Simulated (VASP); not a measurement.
Input of a VASP 6.6.1 run:

File INCAR:

```
ALGO = Normal ; EDIFF = 1E-6
ENCUT = 560 ; GGA_COMPAT = F
ISIF = 2 ; ISMEAR = 0
LASPH = T ; LCHARG = F
LREAL = F ; LWAVE = F
NBANDS = 14 ; NELM = 120
PREC = Accurate ; SIGMA = 0.15
```

Contents of KPOINTS:

```
k-points
0
Gamma
  20 20 20
```

Contents of POSCAR:

```
Ir
1.0
   -0.0523986665      1.8530073892      1.8530073892
    1.8530073892     -0.0523986665      1.8530073892
    1.9054060557      1.9054060557     -0.1047973331
Ir
1
Direct
    0.0000000000      0.0000000000      0.0000000000
```

Potentials or basis: VASP PAW LDA potentials, release 64 (Ir_sv_GW).

Run with:

```bash
$ cat potpaw_LDA.64/Ir_sv_GW/POTCAR > POTCAR
$ mpirun -np 1 vasp_std > vasp.out
```

Question: Estimate the band gap on the k mesh.

Answer: Zero (an odd number of electrons rules out a gap without spin polarisation).

Question: Estimate the pressure.

Answer: 3.0 GPa.

Stress tensor (GPa, compression positive):
```
 2.14  0.19 16.37
 0.19  2.14 16.37
16.37 16.37  4.63
```

Caveat: the cell differs from its parent crystal (engineering shear strain xz -0.0550, engineering shear strain yz -0.0550); spin-orbit coupling is left out, which moves the levels of the heavy elements.

Run time: the LDA single point behind this took 4.8 min of wall time on one MPI rank of Intel Xeon 6975P-C (Granite Rapids). The host was shared with other jobs.
